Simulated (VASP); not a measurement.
# PbSe2 (Fm-3m) in VASP: further runs

The runs below take PbSe2 through single point, relaxation of cell and atoms, with PBE, r2SCAN.

Everything below comes from runs of VASP 6.6.1. Logs are shortened: lines on timing, memory, paths and dates and some standing lists are left out, and cuts for length are marked.

**1. The cell of the first run**

It takes space group Fm-3m (No. 225, cubic). Conventional cell: a = 7.123 Å, b = 7.123 Å, c = 7.123 Å, α = 90.00°, β = 90.00°, γ = 90.00°. Pb (site symmetry m-3m) has 8 Se at 3.08 Å within 4.1 Å. Within 4.1 Å of Se (site symmetry -43m) lie 4 Pb at 3.08 Å and 6 Se at 3.56 Å.

**2. Single point, PBE**

Contents of INCAR:

```
SYSTEM = PbSe2
PREC     = Accurate       ! precision mode
ENCUT    = 520            ! plane-wave cutoff, eV
EDIFF    = 1E-6           ! SCF threshold, eV
ISMEAR   = -1             ! smearing method
SIGMA    = 0.02           ! smearing width, eV
LREAL    = .FALSE.        ! projectors in reciprocal space
LASPH    = .TRUE.         ! aspherical terms in the spheres
NELM     = 60             ! most SCF steps
ALGO     = Normal         ! electronic algorithm
ISIF     = 2              ! what is computed and relaxed
LWAVE    = .FALSE.        ! write WAVECAR
LCHARG   = .FALSE.        ! write CHGCAR
GGA      = PE             ! functional
NBANDS   = 20             ! bands
```

Contents of KPOINTS:

```
Automatic mesh
0
G
  6 6 6
  0 0 0
```

Contents of POSCAR:

```
PbSe2
1.0
    0.0000000000      3.5613388450      3.5613388450
    3.5613388450      0.0000000000      3.5613388450
    3.5613388450      3.5613388450      0.0000000000
Pb Se
1 2
Direct
    0.0000000000      0.0000000000      0.0000000000
    0.2500000000      0.2500000000      0.2500000000
    0.7500000000      0.7500000000      0.7500000000
```

Potentials or basis: VASP PAW PBE potentials, release 64 (Pb_d, Se).

The run is started by

```console
$ cat potpaw_PBE.64/Pb_d/POTCAR potpaw_PBE.64/Se/POTCAR > POTCAR
$ mpirun -np 1 vasp_std > vasp.out
```

OUTCAR:

```text
SYSTEM = PbSe2
   PREC = Accurate
   ENCUT = 520
   EDIFF = 1E-6
   ISMEAR = -1
   LREAL = .FALSE.
   LASPH = .TRUE.
   NELM = 60
   ISIF = 2
   GGA = PE

 ion  position               nearest neighbor table
   1  0.000  0.000  0.000-   3 3.08   3 3.08   3 3.08   2 3.08   3 3.08   2 3.08   2 3.08   2 3.08

   2  0.250  0.250  0.250-   1 3.08   1 3.08   1 3.08   1 3.08
   3  0.750  0.750  0.750-   1 3.08   1 3.08   1 3.08   1 3.08

  LATTYP: Found a face centered cubic cell.
 ALAT       =     7.1226776900

  Lattice vectors:

 A1 = (   0.0000000000,   3.5613388450,   3.5613388450)
 A2 = (   3.5613388450,   0.0000000000,   3.5613388450)
 A3 = (   3.5613388450,   3.5613388450,   0.0000000000)

Analysis of symmetry for initial positions (statically):
=====================================================================
 Subroutine PRICEL returns:
 Original cell was already a primitive cell.

 Routine SETGRP: Setting up the symmetry group for a
 face centered cubic supercell.

 Subroutine GETGRP returns: Found 48 space group operations
 (whereof 48 operations were pure point group operations)
 out of a pool of 48 trial point group operations.

The static configuration has the point symmetry O_h .

Analysis of symmetry for dynamics (positions and initial velocities):
=====================================================================
 Subroutine PRICEL returns:
 Original cell was already a primitive cell.

 Routine SETGRP: Setting up the symmetry group for a
 face centered cubic supercell.

 Subroutine GETGRP returns: Found 48 space group operations
 (whereof 48 operations were pure point group operations)
 out of a pool of 48 trial point group operations.

The dynamic configuration has the point symmetry O_h .

 Subroutine INISYM returns: Found 48 space group operations
 (whereof 48 operations are pure point group operations),
 and found     1 'primitive' translations

----------------------------------------------------------------------------------------

                                     Primitive cell

  volume of cell :      90.3379

  direct lattice vectors                    reciprocal lattice vectors
     0.000000000  3.561338845  3.561338845    -0.140396638  0.140396638  0.140396638
     3.561338845  0.000000000  3.561338845     0.140396638 -0.140396638  0.140396638
     3.561338845  3.561338845  0.000000000     0.140396638  0.140396638 -0.140396638

  length of vectors
     5.036493695  5.036493695  5.036493695     0.243174110  0.243174110  0.243174110

  position of ions in fractional coordinates (direct lattice)
     0.000000000  0.000000000  0.000000000
     0.250000000  0.250000000  0.250000000
     0.750000000  0.750000000  0.750000000

  ion indices of the primitive-cell ions
   primitive index   ion index
                 1           1
                 2           2
                 3           3

----------------------------------------------------------------------------------------

 KPOINTS: Automatic mesh

Automatic generation of k-mesh.
 Grid dimensions read from file:
 generate k-points for:    6    6    6

 Generating k-lattice:

  Cartesian coordinates                     Fractional coordinates (reciprocal lattice)
    -0.023399440  0.023399440  0.023399440     0.166666667  0.000000000  0.000000000
     0.023399440 -0.023399440  0.023399440     0.000000000  0.166666667  0.000000000
     0.023399440  0.023399440 -0.023399440     0.000000000  0.000000000  0.166666667

  Length of vectors
     0.040529018  0.040529018  0.040529018

  Shift w.r.t. Gamma in fractional coordinates (k-lattice)
     0.000000000  0.000000000  0.000000000

 Subroutine IBZKPT returns following result:
 ===========================================

 Found     16 irreducible k-points:

 Following reciprocal coordinates:
            Coordinates               Weight
  0.000000  0.000000  0.000000      1.000000
  0.166667  0.000000  0.000000      8.000000
  0.333333  0.000000  0.000000      8.000000
  0.500000  0.000000  0.000000      4.000000
[... 49 lines left out ...]

 k-point     2 :       0.1667    0.0000    0.0000
  band No.  band energies     occupation
      1     -13.1550      2.00000
      2     -13.1444      2.00000
      3     -13.1444      2.00000
      4     -13.1108      2.00000
      5     -13.1108      2.00000
      6     -10.0102      2.00000
[... 12 lines left out ...]
     19      10.2775      0.00000
     20      10.4799      0.00000

 k-point     3 :       0.3333    0.0000    0.0000
  band No.  band energies     occupation
      1     -13.1729      2.00000
      2     -13.1405      2.00000
      3     -13.1405      2.00000
      4     -13.1101      2.00000
      5     -13.1101      2.00000
      6      -9.5816      2.00000
[... 12 lines left out ...]
     19      11.3572      0.00000
     20      11.3572      0.00000

 k-point     4 :       0.5000    0.0000    0.0000
  band No.  band energies     occupation
      1     -13.1825      2.00000
      2     -13.1389      2.00000
      3     -13.1389      2.00000
      4     -13.1093      2.00000
      5     -13.1093      2.00000
      6      -9.0145      2.00000
[... 12 lines left out ...]
     19      11.4053      0.00000
     20      11.4053      0.00000

 k-point     5 :       0.1667    0.1667    0.0000
  band No.  band energies     occupation
      1     -13.1600      2.00000
      2     -13.1423      2.00000
      3     -13.1423      2.00000
      4     -13.1121      2.00000
      5     -13.1097      2.00000
      6      -9.9653      2.00000
[... 12 lines left out ...]
     19      10.4706      0.00000
     20      10.9506      0.00000
[... 169 lines left out ...]
      6      -9.1728      2.00000
[... 12 lines left out ...]
     19      10.9409      0.00000
     20      11.7487      0.00000

 k-point    14 :       0.5000    0.3333    0.1667
  band No.  band energies     occupation
      1     -13.1762      2.00000
      2     -13.1474      2.00000
      3     -13.1341      2.00000
      4     -13.1130      2.00000
      5     -13.1085      2.00000
      6      -9.3014      2.00000
[... 12 lines left out ...]
     19      11.4909      0.00000
     20      12.1955      0.00000

 k-point    15 :      -0.3333    0.3333    0.1667
  band No.  band energies     occupation
      1     -13.1698      2.00000
      2     -13.1594      2.00000
      3     -13.1319      2.00000
      4     -13.1126      2.00000
      5     -13.1089      2.00000
      6      -8.8721      2.00000
[... 12 lines left out ...]
     19      11.9829      0.00000
     20      12.4971      0.00000

 k-point    16 :      -0.3333    0.5000    0.1667
  band No.  band energies     occupation
      1     -13.1838      2.00000
      2     -13.1481      2.00000
      3     -13.1291      2.00000
      4     -13.1142      2.00000
      5     -13.1077      2.00000
      6      -9.0013      2.00000
[... 12 lines left out ...]
     19      11.8545      0.00000
     20      11.9229      0.00000

------------------------ aborting loop because EDIFF is reached ----------------------------------------

  FORCE on cell =-STRESS in cart. coord.  units (eV):
  Direction    XX          YY          ZZ          XY          YZ          ZX
  --------------------------------------------------------------------------------------
  -------------------------------------------------------------------------------------
  Total       -0.0047036     -0.0047036     -0.0047036      0.0000000      0.0000000      0.0000000
  in kB       -0.0834198     -0.0834198     -0.0834198      0.0000000      0.0000000      0.0000000
  external PRESSURE =      -0.0834198 kB  Pullay stress =       0.0000000 kB

 VOLUME and BASIS-vectors are now :
 -----------------------------------------------------------------------------
  energy-cutoff  :      520.00
  volume of cell :       90.34
      direct lattice vectors                 reciprocal lattice vectors
     0.000000000  3.561338845  3.561338845    -0.140396638  0.140396638  0.140396638
     3.561338845  0.000000000  3.561338845     0.140396638 -0.140396638  0.140396638
     3.561338845  3.561338845  0.000000000     0.140396638  0.140396638 -0.140396638

 POSITION                                       TOTAL-FORCE (eV/Angst)
 -----------------------------------------------------------------------------------
      0.00000      0.00000      0.00000        -0.000000     -0.000000      0.000000
      1.78067      1.78067      1.78067         0.000000     -0.000000      0.000000
      5.34201      5.34201      5.34201        -0.000000      0.000000     -0.000000
 -----------------------------------------------------------------------------------
    total drift:                               -0.000000      0.000000      0.000000

  FREE ENERGIE OF THE ION-ELECTRON SYSTEM (eV)
  ---------------------------------------------------
  free  energy   TOTEN  =       -10.2521110790 eV

  energy  without entropy=      -10.2459293189  energy(sigma->0) =      -10.24902020
```

It took 41 s on 1 thread of Intel Xeon Platinum 8259CL at 2.50GHz (Skylake/Cascade Lake), shared host; peak memory 0.24 GiB.

What came out:

| Property | Result |
| --- | --- |
| Free energy | -10.2521 eV |
| Pressure | 0.0 GPa |
| Band gap on the k mesh | zero (bands 13 and 14 overlap by 1.37 eV) |

Caveat: the structure was generated, so it needn't be the stable form of PbSe2; spin-orbit coupling is left out, which moves the levels of the heavy elements.

**3. Single point, r2SCAN**

This run uses another cell than the first one, of 29.48 Å³/atom.

Contents of POSCAR:

```
PbSe2
1.0
    0.0000000000      3.5363334656      3.5363334656
    3.5363334656      0.0000000000      3.5363334656
    3.5363334656      3.5363334656      0.0000000000
Pb Se
1 2
Direct
    0.0000000000      0.0000000000      0.0000000000
    0.2500000000      0.2500000000      0.2500000000
    0.7500000000      0.7500000000      0.7500000000
```

Contents of INCAR.step1:

```
ALGO = Normal
EDIFF = 1E-4
ENCUT = 520
GGA = PE
ISMEAR = -1
LASPH = True
LCHARG = False
LREAL = False
LWAVE = True
NBANDS = 20
NELM = 100
PREC = Accurate
SIGMA = 0.02
```

Contents of INCAR.step2:

```
ALGO = Normal
EDIFF = 1E-6
ENCUT = 520
ISIF = 2
ISMEAR = -1
ISTART = 1
LASPH = True
LCHARG = True
LELF = True
LMIXTAU = True
LREAL = False
LVHAR = True
LWAVE = False
METAGGA = R2SCAN
NBANDS = 20
NELM = 100
PREC = Accurate
SIGMA = 0.02
```

Contents of KPOINTS:

```
k-points
0
Gamma
  6 6 6
```

Potentials or basis: VASP PAW PBE potentials, release 64 (Pb_d, Se).

The run is started by

```console
$ cat potpaw_PBE.64/Pb_d/POTCAR potpaw_PBE.64/Se/POTCAR > POTCAR
$ cp INCAR.step1 INCAR
$ mpirun -np 1 vasp_std > vasp.out
$ cp INCAR.step2 INCAR
$ mpirun -np 1 vasp_std > vasp.out
```

Run time: 2.7 min. Hardware: 1 thread of Intel Xeon Platinum 8259CL at 2.50GHz (Skylake/Cascade Lake), shared host; peak memory 0.27 GiB.

It converged, with:

```
Free energy            : -84.5884 eV
Pressure               : 0.0 GPa
Band gap on the k mesh : zero (bands 13 and 14 overlap by 1.43 eV)
```

Levels at points of the mesh, in eV from the Fermi level:
```csv
k point,band 10,band 11,band 12,band 13,band 14,band 15,band 16,band 17
"(0.00, 0.00, 0.00)",-2.27,-2.27,-1.04,-1.04,-1.04,2.74,2.74,2.74
"(0.50, 0.00, 0.00)",-2.59,-2.47,-1.55,-1.55,0.54,4.69,4.69,5.91
"(0.50, 0.50, 0.00)",-3.94,-1.33,0.32,0.32,0.64,3.29,5.98,5.98
```

Caveat: the structure was generated, so it needn't be the stable form of PbSe2; the PAW data sets were made with another functional, which shifts forces and pressure a little; spin-orbit coupling is left out, which moves the levels of the heavy elements.

**4. Relaxation of cell and atoms, PBE**

This run uses another cell than the first one, of 25.65 Å³/atom.

Contents of INCAR:

```
SYSTEM = PbSe2
PREC     = Accurate       ! precision mode
ENCUT    = 600            ! plane-wave cutoff, eV
EDIFF    = 1E-6           ! SCF threshold, eV
ISMEAR   = -1             ! smearing method
SIGMA    = 0.02           ! smearing width, eV
LREAL    = .FALSE.        ! projectors in reciprocal space
LASPH    = .TRUE.         ! aspherical terms in the spheres
NELM     = 80             ! most SCF steps
ALGO     = Normal         ! electronic algorithm
ISIF     = 3              ! what is computed and relaxed
LWAVE    = .FALSE.        ! write WAVECAR
LCHARG   = .FALSE.        ! write CHGCAR
GGA      = PE             ! functional
IBRION   = 2              ! ionic algorithm
NSW      = 80             ! ionic steps
EDIFFG   = -0.005         ! ionic threshold
```

Contents of KPOINTS:

```
regular mesh
0
G
  6 6 6
  0 0 0
```

Contents of POSCAR:

```
PbSe2
1.0
    0.0000000000      3.3760643362      3.3760643362
    3.3760643362      0.0000000000      3.3760643362
    3.3760643362      3.3760643362      0.0000000000
Pb Se
1 2
Direct
    0.0000000000      0.0000000000      0.0000000000
    0.2500000000      0.2500000000      0.2500000000
    0.7500000000      0.7500000000      0.7500000000
```

The run is started by

```console
$ cat potpaw_PBE.64/Pb_d/POTCAR potpaw_PBE.64/Se/POTCAR > POTCAR
$ mpirun -np 1 vasp_std > vasp.out
```

Run time: 92 s. Hardware: 1 thread of Intel Xeon Platinum 8259CL at 2.50GHz (Skylake/Cascade Lake), shared host; peak memory 0.25 GiB.

Results (log left out):

```yaml
Free_energy: -10.2504 eV
Relaxed_volume: 30.09 Å³/atom
Relaxed_cell: a = 5.035 Å, b = 5.035 Å, c = 5.035 Å, α = 60.00°, β = 60.00°, γ = 60.00°
Space_group_after_relaxing_to_0.1_Å: Fm-3m (No. 225)
Energy_gained_by_relaxing: 112.0 meV/atom
Ionic_steps: 3
Pressure_after_relaxing: 0.0 GPa
Band_gap_on_the_k_mesh: zero (bands 13 and 14 overlap by 1.37 eV)
```

The path:
```tsv
step	energy change (eV)	largest force (eV/Å)	pressure (GPa)	volume (Å³)
1	0.0000	0.0000	9.38	76.96
2	-0.3107	0.0000	-1.64	94.92
3	-0.3359	0.0000	0.03	90.27
```

Final structure:
```yaml
crystal:
  lattice:
    - [0.00000, 3.56049, 3.56049]
    - [3.56049, 0.00000, 3.56049]
    - [3.56049, 3.56049, 0.00000]
  atoms:
    - { symbol: Pb, position: [0.00000, 0.00000, 0.00000] }
    - { symbol: Se, position: [0.25000, 0.25000, 0.25000] }
    - { symbol: Se, position: [0.75000, 0.75000, 0.75000] }
```

Levels at points of the mesh, in eV from the Fermi level:
| k point | band 10 | band 11 | band 12 | band 13 | band 14 | band 15 | band 16 | band 17 |
| --- | --- | --- | --- | --- | --- | --- | --- | --- |
| (0.00, 0.00, 0.00) | -2.13 | -2.13 | -0.99 | -0.99 | -0.99 | 2.45 | 2.45 | 2.45 |
| (0.50, 0.00, 0.00) | -2.47 | -2.40 | -1.45 | -1.45 | 0.44 | 4.26 | 4.26 | 5.34 |
| (0.50, 0.50, 0.00) | -3.74 | -1.33 | 0.31 | 0.31 | 0.62 | 2.75 | 5.47 | 5.47 |

Caveat: the volume moved by over 15 % at a fixed basis, so the end points are rough; the structure was generated, so it needn't be the stable form of PbSe2; spin-orbit coupling is left out, which moves the levels of the heavy elements.

**5. Relaxation of cell and atoms, r2SCAN**

Contents of POSCAR:

```
PbSe2
1.0
    0.0000000000      3.5613388450      3.5613388450
    3.5613388450      0.0000000000      3.5613388450
    3.5613388450      3.5613388450      0.0000000000
Pb Se
1 2
Direct
    0.0000000000      0.0000000000      0.0000000000
    0.2500000000      0.2500000000      0.2500000000
    0.7500000000      0.7500000000      0.7500000000
```

Contents of INCAR.step1:

```
SYSTEM = PbSe2
ALGO = Normal
EDIFF = 1E-4
ENCUT = 600
GGA = PE
ISMEAR = -1
LASPH = .TRUE.
LCHARG = .FALSE.
LREAL = .FALSE.
LWAVE = .TRUE.
NELM = 80
PREC = Accurate
SIGMA = 0.02
```

Contents of INCAR.step2:

```
SYSTEM = PbSe2
ALGO = Normal
EDIFF = 1E-6
EDIFFG = -0.005
ENCUT = 600
IBRION = 2
ISIF = 3
ISMEAR = -1
ISTART = 1
LASPH = .TRUE.
LCHARG = .FALSE.
LMIXTAU = .TRUE.
LREAL = .FALSE.
LWAVE = .FALSE.
METAGGA = R2SCAN
NELM = 80
NSW = 80
PREC = Accurate
SIGMA = 0.02
```

Contents of KPOINTS:

```
k-points
0
G
  6 6 6
  0 0 0
```

The run is started by

```console
$ cat potpaw_PBE.64/Pb_d/POTCAR potpaw_PBE.64/Se/POTCAR > POTCAR
$ cp INCAR.step1 INCAR
$ mpirun -np 1 vasp_std > vasp.out
$ cp INCAR.step2 INCAR
$ mpirun -np 1 vasp_std > vasp.out
```

Run time: 5.9 min. Hardware: 1 thread of Intel Xeon Platinum 8259CL at 2.50GHz (Skylake/Cascade Lake), shared host; peak memory 0.28 GiB.

It converged, with:

* Free energy: -84.5900 eV
* Relaxed volume: 29.50 Å³/atom
* Relaxed cell: a = 5.002 Å, b = 5.002 Å, c = 5.002 Å, α = 60.00°, β = 60.00°, γ = 60.00°
* Space group after relaxing (to 0.1 Å): Fm-3m (No. 225)
* Energy gained by relaxing: 1.7 meV/atom
* Ionic steps: 3
* Pressure after relaxing: 0.0 GPa
* Band gap on the k mesh: zero (bands 13 and 14 overlap by 1.43 eV)

The path:
```csv
step,energy change (eV),largest force (eV/Å),pressure (GPa),volume (Å³)
1,0.0000,0.0000,-0.86,90.34
2,-0.0050,0.0000,0.14,88.23
3,-0.0051,0.0000,0.00,88.50
```

Final structure:
```cif
data_structure
_symmetry_space_group_name_H-M 'P 1'
_symmetry_Int_Tables_number 1
_cell_length_a 5.0021
_cell_length_b 5.0021
_cell_length_c 5.0021
_cell_angle_alpha 60.000
_cell_angle_beta 60.000
_cell_angle_gamma 60.000
_cell_volume 88.50
loop_
_atom_site_label
_atom_site_type_symbol
_atom_site_fract_x
_atom_site_fract_y
_atom_site_fract_z
_atom_site_occupancy
Pb1 Pb 0.00000 0.00000 0.00000 1
Se1 Se 0.25000 0.25000 0.25000 1
Se2 Se 0.75000 0.75000 0.75000 1
```

Levels at points of the mesh, in eV from the Fermi level:
| k point | band 10 | band 11 | band 12 | band 13 | band 14 | band 15 | band 16 | band 17 |
| --- | --- | --- | --- | --- | --- | --- | --- | --- |
| (0.00, 0.00, 0.00) | -2.26 | -2.26 | -1.04 | -1.04 | -1.04 | 2.74 | 2.74 | 2.74 |
| (0.50, 0.00, 0.00) | -2.59 | -2.47 | -1.54 | -1.54 | 0.54 | 4.69 | 4.69 | 5.91 |
| (0.50, 0.50, 0.00) | -3.94 | -1.33 | 0.32 | 0.32 | 0.64 | 3.29 | 5.97 | 5.97 |

Caveat: the structure was generated, so it needn't be the stable form of PbSe2; the PAW data sets were made with another functional, which shifts forces and pressure a little; spin-orbit coupling is left out, which moves the levels of the heavy elements.

**6. Summary**

```csv
task,level,cell,cutoff (eV),gap on the mesh (eV),pressure (GPa),relaxed volume (Å³/atom)
single point,PBE,"a = 5.036 Å, angles 60.0°, 3 atoms",520,none,0.0,-
single point,r2SCAN,"a = 5.001 Å, angles 60.0°, 3 atoms",520,none,0.0,-
relaxation of cell and atoms,PBE,"relaxed from a = 4.774 Å, angles 60.0°, 3 atoms",600,none,0.0,30.09
relaxation of cell and atoms,r2SCAN,"relaxed from a = 5.036 Å, angles 60.0°, 3 atoms",600,none,0.0,29.50
```

Alike in all rows: potentials or basis VASP PAW PBE potentials, release 64 (Pb_d, Se); no spin polarisation; k mesh 6 × 6 × 6; smearing fermi-dirac 0.02 eV.

Caveats: the structure was generated, so it needn't be the stable form of PbSe2; spin-orbit coupling is left out, which moves the levels of the heavy elements; the PAW data sets were made with another functional, which shifts forces and pressure a little (at least some runs); the volume moved by over 15 % at a fixed basis, so the end points are rough (at least some runs).

Absolute energies hang on the potentials; compare differences alone.
